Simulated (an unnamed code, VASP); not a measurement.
# InP3 in VASP and in the unnamed code

```
In P
1.0
     3.72450    2.15034    3.29500
    -3.72450    2.15034    3.29500
     0.00000   -4.30068    3.29500
In P
2 6
Direct
  0.27550 0.27550 0.27550
  0.72450 0.72450 0.72450
  0.79630 0.24140 0.79630
  0.79630 0.79630 0.24140
  0.24140 0.79630 0.79630
  0.20370 0.75860 0.20370
  0.75860 0.20370 0.20370
  0.20370 0.20370 0.75860
```

Alike in both runs: task single point; functional r2SCAN; k mesh 3 × 3 × 3; occupations gaussian, width 0.1 eV; no spin polarisation.

|  | VASP | unnamed code |
| --- | --- | --- |
| version | VASP 6.6.1 | unnamed code |
| potentials or method | VASP PAW PBE potentials, release 64 (In_d, P) | scalar-relativistic, plane waves, PAW |
| plane-wave cutoff (eV) | 550 | 500 |
| valence electrons in the cell | 56 | 56 |

```csv
,VASP,unnamed code,unnamed code less VASP
gap on the k mesh at the Fermi level (eV),0.24,0.24,+0.002
least direct gap on the mesh (eV),0.71,0.71,-0.002
pressure (GPa),0.9,1.2,+0.36
"traceless stress, the component that is largest in VASP (GPa)",-0.46,-0.53,-0.076
rms of the force components (eV/Å),0.076,0.076,+0.0001
```

VASP's potentials were made for PBE, not for r2SCAN. Atom by atom the forces differ by 0.052 eV/Å (rms over components). The functional is the same, so the differences come from potentials, cutoffs and numerics.

Run times:

- unnamed code: 7 s of wall time on 1 thread of an Arm Neoverse V2, started by `dft run input.yaml --threads 1 --pin off --max-ram 3072MiB --backend cpu --events-out ev --progress --plain --runs-dir out`.

Each time is that of a single run on a shared host, so it is rough. A run may also have computed things that aren't shown. The unnamed code was a development build. These times show the scale of the cost.
